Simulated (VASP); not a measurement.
# CuI (F-43m) in VASP: a series of runs

The runs below take CuI through single point, with PBEsol, r2SCAN, PBE.

All numbers are computed with VASP 6.6.1; they aren't measurements. Logs are shortened: lines on timing, memory, paths and dates and some standing lists are left out, and cuts for length are marked.

### Step 1. The cell of the first run

It takes space group F-43m (No. 216, cubic). The conventional cell has a = 6.024 Å, b = 6.024 Å, c = 6.024 Å, α = 90.00°, β = 90.00°, γ = 90.00°. Cu (site symmetry -43m) has 4 I at 2.61 Å within 3.4 Å. Within 3.4 Å of I (site symmetry -43m) lie 4 Cu at 2.61 Å.

### Step 2. Single point, PBEsol

Contents of INCAR:

```
  PREC = Accurate
  ENCUT = 600
  EDIFF = 1E-6
  ISMEAR = 0
  SIGMA = 0.01
  LREAL = F
  LASPH = T
  NELM = 120
  ALGO = Normal
  ISIF = 2
  LWAVE = F
  LCHARG = F
  GGA = PS
  NBANDS = 16
  GGA_COMPAT = F
```

Contents of KPOINTS:

```
Automatic mesh
0
Gamma
  4 4 4
```

Contents of POSCAR:

```
CuI
1.0
    0.0000000000      3.0120429050      3.0120429050
    3.0120429050      0.0000000000      3.0120429050
    3.0120429050      3.0120429050      0.0000000000
Cu I
1 1
Direct
    0.2500000000      0.2500000000      0.2500000000
    0.0000000000      0.0000000000      0.0000000000
```

Potentials or basis: VASP PAW PBE potentials, release 64 (Cu, I).

On the command line:

```sh
cat potpaw_PBE.64/Cu/POTCAR potpaw_PBE.64/I/POTCAR > POTCAR
mpirun -np 1 vasp_std > vasp.out
```

OUTCAR:

```text
PREC = Accurate
   ENCUT = 600
   EDIFF = 1E-6
   ISMEAR = 0
   LREAL = F
   LASPH = T
   NELM = 120
   ISIF = 2
   GGA = PS

 ion  position               nearest neighbor table
   1  0.250  0.250  0.250-   2 2.61   2 2.61   2 2.61   2 2.61
   2  0.000  0.000  0.000-   1 2.61   1 2.61   1 2.61   1 2.61

  LATTYP: Found a face centered cubic cell.
 ALAT       =     6.0240858100

  Lattice vectors:

 A1 = (   0.0000000000,   3.0120429050,   3.0120429050)
 A2 = (   3.0120429050,   0.0000000000,   3.0120429050)
 A3 = (   3.0120429050,   3.0120429050,   0.0000000000)

Analysis of symmetry for initial positions (statically):
=====================================================================
 Subroutine PRICEL returns:
 Original cell was already a primitive cell.

 Routine SETGRP: Setting up the symmetry group for a
 face centered cubic supercell.

 Subroutine GETGRP returns: Found 24 space group operations
 (whereof 24 operations were pure point group operations)
 out of a pool of 48 trial point group operations.

The static configuration has the point symmetry T_d .

Analysis of symmetry for dynamics (positions and initial velocities):
=====================================================================
 Subroutine PRICEL returns:
 Original cell was already a primitive cell.

 Routine SETGRP: Setting up the symmetry group for a
 face centered cubic supercell.

 Subroutine GETGRP returns: Found 24 space group operations
 (whereof 24 operations were pure point group operations)
 out of a pool of 48 trial point group operations.

The dynamic configuration has the point symmetry T_d .

 Subroutine INISYM returns: Found 24 space group operations
 (whereof 24 operations are pure point group operations),
 and found     1 'primitive' translations

----------------------------------------------------------------------------------------

                                     Primitive cell

  volume of cell :      54.6529

  direct lattice vectors                    reciprocal lattice vectors
     0.000000000  3.012042905  3.012042905    -0.166000291  0.166000291  0.166000291
     3.012042905  0.000000000  3.012042905     0.166000291 -0.166000291  0.166000291
     3.012042905  3.012042905  0.000000000     0.166000291  0.166000291 -0.166000291

  length of vectors
     4.259671927  4.259671927  4.259671927     0.287520939  0.287520939  0.287520939

  position of ions in fractional coordinates (direct lattice)
     0.250000000  0.250000000  0.250000000
     0.000000000  0.000000000  0.000000000

  ion indices of the primitive-cell ions
   primitive index   ion index
                 1           1
                 2           2

----------------------------------------------------------------------------------------

 KPOINTS: Automatic mesh

Automatic generation of k-mesh.
 Grid dimensions read from file:
 generate k-points for:    4    4    4

 Generating k-lattice:

  Cartesian coordinates                     Fractional coordinates (reciprocal lattice)
    -0.041500073  0.041500073  0.041500073     0.250000000  0.000000000  0.000000000
     0.041500073 -0.041500073  0.041500073     0.000000000  0.250000000  0.000000000
     0.041500073  0.041500073 -0.041500073     0.000000000  0.000000000  0.250000000

  Length of vectors
     0.071880235  0.071880235  0.071880235

  Shift w.r.t. Gamma in fractional coordinates (k-lattice)
     0.000000000  0.000000000  0.000000000

 Subroutine IBZKPT returns following result:
 ===========================================

 Found      8 irreducible k-points:

 Following reciprocal coordinates:
            Coordinates               Weight
  0.000000  0.000000  0.000000      1.000000
  0.250000  0.000000  0.000000      8.000000
  0.500000  0.000000  0.000000      4.000000
  0.250000  0.250000  0.000000      6.000000
  0.500000  0.250000  0.000000     24.000000
 -0.250000  0.250000  0.000000     12.000000
  0.500000  0.500000  0.000000      3.000000
 -0.250000  0.500000  0.250000      6.000000
   k-points           NKPTS =      8   k-points in BZ     NKDIM =      8   number of bands    NBANDS=     16
   number of dos      NEDOS =    301   number of ions     NIONS =      2
   total plane-waves  NPLWV =  46656
   dimension x,y,z NGX =    36 NGY =   36 NGZ =   36
   dimension x,y,z NGXF=    72 NGYF=   72 NGZF=   72
   ions per type =               1   1
   NGX,Y,Z   is equivalent  to a cutoff of  14.05, 14.05, 14.05 a.u.
   NGXF,Y,Z  is equivalent  to a cutoff of  28.10, 28.10, 28.10 a.u.
 SYSTEM =  unknown system
   PREC   = accura    normal or accurate (medium, high low for compatibility)
   ISTART =      0    job   : 0-new  1-cont  2-samecut
   ICHARG =      2    charge: 1-file 2-atom 10-const
   ISPIN  =      1    spin polarized calculation?
   LNONCOLLINEAR =      F non collinear calculations
   LSORBIT =      F    spin-orbit coupling
   LASPH  =      T    aspherical Exc in radial PAW
   ENCUT  =  600.0 eV  44.10 Ry    6.64 a.u.   8.51  8.51  8.51*2*pi/ulx,y,z
   NELM   =    120;   NELMIN=  2; NELMDL= -5     # of ELM steps
   EDIFF  = 0.1E-05   stopping-criterion for ELM
   LREAL  =      F    real-space projection
   EDIFFG = 0.1E-04   stopping-criterion for IOM
   NSW    =      0    number of steps for IOM
   IBRION =     -1    ionic relax: 0-MD 1-quasi-New 2-CG
   NFREE  =      0    steps in history (QN), initial steepest desc. (CG)
   ISIF   =      2    stress and relaxation
   ISYM   =      2    0-nonsym 1-usesym 2-fastsym
   POTIM  = 0.5000    time-step for ionic-motion
   TEBEG  =    0.0;   TEEND  =   0.0 temperature during run
   PSTRESS=    0.0 pullay stress
   NELECT =      18.0000    total number of electrons
   NUPDOWN=      -1.0000    fix difference up-down
   EMIN   =  10.00;   EMAX   =-10.00  energy-range for DOS
   EFERMI =   0.00;   METHOD = LEGACY
   ISMEAR =     0;   SIGMA  =   0.01  broadening in eV -4-tet -1-fermi 0-gaus
   EFERMI_NEDOS =   21; number of points for ismear=-14 and -15
   IALGO  =     38    algorithm
   IMIX   =      4    mixing-type and parameters
     AMIX     =   0.40;   BMIX     =  1.00
     AMIX_MAG =   1.60;   BMIX_MAG =  1.00
  volume/ion in A,a.u.               =      27.33       184.41
  Fermi-wavevector in a.u.,A,eV,Ry     =   1.130562  2.136453 17.390575  1.278171
  Thomas-Fermi vector in A             =   2.267259
   LORBIT       =      0    0 simple, 1 ext, 2 COOP (PROOUT), +10 PAW based schemes
   GGA     = PS    functional components
   LHFCALC =     F    Hartree Fock is set to
   AEXX    =    0.0000 exact exchange contribution
   IVDW    =     0    specifies the selected vdW correction
   LEPSILON=     F    determine dielectric tensor
   LRPA    =     F    only Hartree local field effects (RPA)
 non-spin polarized calculation
 Gauss-broadening in eV      SIGMA  =   0.01
  energy-cutoff  :      600.00
  volume of cell :       54.65
 maximum number of plane-waves:      1850
 NGX is ok and might be reduce to    36
   NGX = 17   NGY = 17   NGZ = 17

 number of electron      17.9999999 magnetization

 Free energy of the ion-electron system (eV)
  ---------------------------------------------------
  ext. energy  EPLUGINS =         0.00000000
  ---------------------------------------------------
  free energy    TOTEN  =        -6.27024808 eV

  energy without entropy =       -6.27024808  energy(sigma->0) =       -6.27024808

 E-fermi :   4.5581     XC(G=0):  -9.2207

 val. band max:        4.5061915656   @ k =   0.0000   0.0000   0.0000
 cond. band min:       5.5811655472   @ k =   0.0000   0.0000   0.0000
 fundamental gap:      1.0749739817
 Fermi energy:         4.5580863077

 k-point     1 :       0.0000    0.0000    0.0000
  band No.  band energies     occupation
      1      -9.6162      2.00000
      2       0.7726      2.00000
      3       0.7726      2.00000
      4       0.7726      2.00000
      5       2.5438      2.00000
      6       2.5438      2.00000
[... 8 lines left out ...]
     15      14.1122      0.00000
     16      14.1122      0.00000

 k-point     2 :       0.2500    0.0000    0.0000
  band No.  band energies     occupation
      1      -9.3433      2.00000
      2      -0.2461      2.00000
      3       0.7926      2.00000
      4       0.7926      2.00000
      5       2.5339      2.00000
      6       2.5339      2.00000
[... 8 lines left out ...]
     15      13.1919      0.00000
     16      13.2844      0.00000

 k-point     3 :       0.5000    0.0000    0.0000
  band No.  band energies     occupation
      1      -9.0301      2.00000
      2      -1.2245      2.00000
      3       0.8018      2.00000
      4       0.8018      2.00000
      5       2.5725      2.00000
      6       2.5725      2.00000
[... 8 lines left out ...]
     15      15.4076      0.00000
     16      15.4076      0.00000

 k-point     4 :       0.2500    0.2500    0.0000
  band No.  band energies     occupation
      1      -9.2517      2.00000
      2      -0.2970      2.00000
      3       0.7224      2.00000
      4       0.7224      2.00000
      5       2.4405      2.00000
      6       2.5887      2.00000
[... 8 lines left out ...]
     15      14.7286      0.00000
     16      16.1015      0.00000

 k-point     5 :       0.5000    0.2500    0.0000
  band No.  band energies     occupation
      1      -8.9356      2.00000
      2      -0.9105      2.00000
      3       0.2829      2.00000
      4       0.7418      2.00000
      5       2.4675      2.00000
      6       2.5877      2.00000
[... 8 lines left out ...]
     15      15.5616      0.00000
     16      16.3173      0.00000

 k-point     6 :      -0.2500    0.2500    0.0000
  band No.  band energies     occupation
      1      -9.0415      2.00000
      2      -0.6708      2.00000
      3       0.1868      2.00000
      4       0.8193      2.00000
      5       2.5014      2.00000
      6       2.5432      2.00000
[... 8 lines left out ...]
     15      14.6947      0.00000
     16      16.5216      0.00000

 k-point     7 :       0.5000    0.5000    0.0000
  band No.  band energies     occupation
      1      -8.8311      2.00000
      2      -1.2006      2.00000
      3       0.6774      2.00000
      4       0.6774      2.00000
      5       2.5096      2.00000
      6       2.6025      2.00000
[... 8 lines left out ...]
     15      15.8502      0.00000
     16      16.5718      0.00000

 k-point     8 :      -0.2500    0.5000    0.2500
  band No.  band energies     occupation
      1      -8.8270      2.00000
      2      -0.7135      2.00000
      3      -0.1400      2.00000
      4       0.5788      2.00000
      5       2.4803      2.00000
      6       2.4829      2.00000
[... 8 lines left out ...]
     15      16.1335      0.00000
     16      16.4879      0.00000

------------------------ aborting loop because EDIFF is reached ----------------------------------------

  FORCE on cell =-STRESS in cart. coord.  units (eV):
  Direction    XX          YY          ZZ          XY          YZ          ZX
  --------------------------------------------------------------------------------------
  -------------------------------------------------------------------------------------
  Total       -0.4037692     -0.4037692     -0.4037692      0.0000000      0.0000000      0.0000000
  in kB      -11.8366911    -11.8366911    -11.8366911      0.0000000      0.0000000      0.0000000
  external PRESSURE =     -11.8366911 kB  Pullay stress =       0.0000000 kB

 VOLUME and BASIS-vectors are now :
 -----------------------------------------------------------------------------
  energy-cutoff  :      600.00
  volume of cell :       54.65
      direct lattice vectors                 reciprocal lattice vectors
     0.000000000  3.012042905  3.012042905    -0.166000291  0.166000291  0.166000291
     3.012042905  0.000000000  3.012042905     0.166000291 -0.166000291  0.166000291
     3.012042905  3.012042905  0.000000000     0.166000291  0.166000291 -0.166000291

 POSITION                                       TOTAL-FORCE (eV/Angst)
 -----------------------------------------------------------------------------------
      1.50602      1.50602      1.50602         0.000000      0.000000      0.000000
      0.00000      0.00000      0.00000        -0.000000     -0.000000     -0.000000
 -----------------------------------------------------------------------------------
    total drift:                                0.000000      0.000000      0.000000

  FREE ENERGIE OF THE ION-ELECTRON SYSTEM (eV)
  ---------------------------------------------------
  free  energy   TOTEN  =        -6.2702480820 eV

  energy  without entropy=       -6.2702480820  energy(sigma->0) =       -6.27024808
```

Run time: 12 s. Hardware: 1 thread of Intel Xeon 8259CL, shared host; peak memory 0.2 GiB.

Results:

| Quantity | Value |
| --- | --- |
| Free energy | -6.2702 eV |
| Pressure | -1.2 GPa |
| Band gap on the k mesh | 1.07 eV |

Levels at points of the mesh, in eV from the valence-band top:
```tsv
k point	band 6	band 7	band 8	band 9	band 10	band 11	band 12	band 13
(0.00, 0.00, 0.00)	-1.96	0.00	0.00	0.00	1.08	4.80	4.80	4.80
(0.50, 0.00, 0.00)	-1.93	-1.89	-0.75	-0.75	2.09	5.34	5.34	7.28
(0.50, 0.50, 0.00)	-1.90	-1.87	-1.59	-1.59	2.56	2.83	9.21	9.80
```

Caveat: the k points lie up to 0.45 Å⁻¹ apart; the PAW data sets were made with another functional, which shifts forces and pressure a little; spin-orbit coupling is left out, which moves the levels of the heavy elements. As with any semilocal functional, this PBEsol gap is likely too small.

### Step 3. Single point, r2SCAN

POSCAR is that of step 2.

Contents of INCAR.step1:

```
SYSTEM = CuI
PREC = Accurate
ENCUT = 660
ISMEAR = 0
SIGMA = 0.01
LREAL = .False.
LASPH = .True.
NELM = 120
NBANDS = 16
GGA = PE
ALGO = Normal
EDIFF = 1E-5
LWAVE = .True.
LCHARG = .False.
GGA_COMPAT = .False.
```

Contents of INCAR.step2:

```
SYSTEM = CuI
PREC = Accurate
ENCUT = 660
EDIFF = 1E-6
ISMEAR = 0
SIGMA = 0.01
LREAL = .False.
LASPH = .True.
NELM = 120
ALGO = Normal
ISIF = 2
LWAVE = .False.
LCHARG = .False.
METAGGA = R2SCAN
LMIXTAU = .True.
NBANDS = 16
ISTART = 1
GGA_COMPAT = .False.
```

Contents of KPOINTS:

```
Automatic mesh
0
Gamma
  4 4 4
  0 0 0
```

Potentials or basis: VASP PAW PBE potentials, release 64 (Cu, I).

On the command line:

```sh
cat potpaw_PBE.64/Cu/POTCAR potpaw_PBE.64/I/POTCAR > POTCAR
cp INCAR.step1 INCAR
mpirun -np 1 vasp_std > vasp.out
cp INCAR.step2 INCAR
mpirun -np 1 vasp_std > vasp.out
```

Wall time 60 s (1 thread of Intel Xeon 8259CL, shared host); peak memory 0.22 GiB.

It converged, with:

| Item | Value |
| --- | --- |
| Free energy | -35.7674 eV |
| Pressure | 0.2 GPa |
| Band gap on the k mesh | 1.67 eV |

Levels at points of the mesh, in eV from the valence-band top:
```csv
k point,band 7,band 8,band 9,band 10,band 11,band 12
"(0.00, 0.00, 0.00)",0.00,0.00,0.00,1.67,5.22,5.22
"(0.50, 0.00, 0.00)",-1.85,-0.74,-0.74,2.56,5.73,5.73
"(0.50, 0.50, 0.00)",-1.82,-1.57,-1.57,2.90,3.17,9.94
```

Caveat: the k points lie up to 0.45 Å⁻¹ apart; the PAW data sets were made with another functional, which shifts forces and pressure a little; spin-orbit coupling is left out, which moves the levels of the heavy elements.

### Step 4. Single point, PBE

Contents of INCAR:

```
SYSTEM = CuI
PREC     = Accurate       ! precision mode
ENCUT    = 600            ! plane-wave cutoff, eV
EDIFF    = 1E-6           ! SCF threshold, eV
ISMEAR   = 0              ! smearing method
SIGMA    = 0.01           ! smearing width, eV
LREAL    = .FALSE.        ! projectors in reciprocal space
LASPH    = .TRUE.         ! aspherical terms in the spheres
NELM     = 120            ! most SCF steps
ALGO     = Normal         ! electronic algorithm
ISIF     = 2              ! what is computed and relaxed
LWAVE    = .FALSE.        ! write WAVECAR
LCHARG   = .TRUE.         ! write CHGCAR
GGA      = PE             ! functional
LELF     = .TRUE.         ! ELF
LVHAR    = .TRUE.       
NBANDS   = 16             ! bands
GGA_COMPAT= .FALSE.
```

Contents of KPOINTS:

```
Automatic mesh
0
G
  8 8 8
  0 0 0
```

POSCAR is that of step 3.

On the command line:

```sh
cat potpaw_PBE.64/Cu/POTCAR potpaw_PBE.64/I/POTCAR > POTCAR
mpirun -np 1 vasp_std > vasp.out
```

Run time: 51 s. Hardware: 1 thread of Intel Xeon 8259CL, shared host; peak memory 0.21 GiB.

It converged, with:

| Property | Result |
| --- | --- |
| Free energy | -5.5567 eV |
| Pressure | 1.1 GPa |
| Band gap on the k mesh | 1.20 eV |

Levels at points of the mesh, in eV from the valence-band top:
```csv
k point,band 5,band 6,band 7,band 8,band 9,band 10,band 11,band 12,band 13,band 14
"(0.00, 0.00, 0.00)",-1.93,-1.93,0.00,0.00,0.00,1.20,4.85,4.85,4.85,8.21
"(0.50, 0.00, 0.00)",-1.90,-1.90,-1.86,-0.74,-0.74,2.17,5.39,5.39,7.44,9.20
"(0.50, 0.50, 0.00)",-1.96,-1.87,-1.84,-1.56,-1.56,2.68,2.90,9.32,9.86,9.86
```

Caveat: spin-orbit coupling is left out, which moves the levels of the heavy elements. PBE gaps usually lie below the measured ones, often by a third to a half.

### Step 5. Summary

```csv
level,k mesh,cutoff (eV),gap on the mesh (eV),pressure (GPa)
PBEsol,4 × 4 × 4,600,1.07,-1.2
r2SCAN,4 × 4 × 4,660,1.67,0.2
PBE,8 × 8 × 8,600,1.20,1.1
```

Alike in all rows: task single point; potentials or basis VASP PAW PBE potentials, release 64 (Cu, I); no spin polarisation; cell as given; smearing gaussian 0.01 eV.

Caveats: some runs use coarse meshes; spin-orbit coupling is left out, which moves the levels of the heavy elements; the PAW data sets were made with another functional, which shifts forces and pressure a little (at least some runs).

Absolute energies hang on the potentials; compare differences alone.
